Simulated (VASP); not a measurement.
A run of VASP 6.6.1:

The input INCAR:

```
PREC = Accurate
ENCUT = 600
EDIFF = 1E-6
ISMEAR = 0
SIGMA = 0.1
LREAL = F
LASPH = T
NELM = 60
ALGO = Normal
ISIF = 3
LWAVE = F
LCHARG = F
GGA = PE
IBRION = 2
NSW = 100
EDIFFG = -0.01
```

The input KPOINTS:

```
regular mesh
0
Gamma
  8 8 8
```

File POSCAR:

```
CaBeF2
1.0
    0.0000000000      4.0214329687      4.0214329687
    4.0214329687      0.0000000000      4.0214329687
    4.0214329687      4.0214329687      0.0000000000
Ca Be F
2 2 4
Direct
    0.5000000000      0.5000000000      0.5000000000
    0.7500000000      0.7500000000      0.7500000000
    0.0000000000      0.0000000000      0.0000000000
    0.2500000000      0.2500000000      0.2500000000
    0.6250000000      0.1250000000      0.1250000000
    0.1250000000      0.6250000000      0.1250000000
    0.1250000000      0.1250000000      0.6250000000
    0.1250000000      0.1250000000      0.1250000000
```

Potentials or basis: VASP PAW PBE potentials, release 64 (Ca_sv, Be, F).

Launch:

```sh
$ cat potpaw_PBE.64/Ca_sv/POTCAR potpaw_PBE.64/Be/POTCAR potpaw_PBE.64/F/POTCAR > POTCAR
$ mpirun -np 1 vasp_std > vasp.out
```

Hardware: 1 thread of Intel(R) Xeon(R) 6975P-C (Granite Rapids) (shared host).

Q: Estimate the wall time of this run.

A: Wall time 79 s on 1 thread of Intel(R) Xeon(R) 6975P-C (Granite Rapids), with other jobs on the host, peak memory 0.39 GiB. Counts: scf iterations 12, k points 29, ion steps 1.
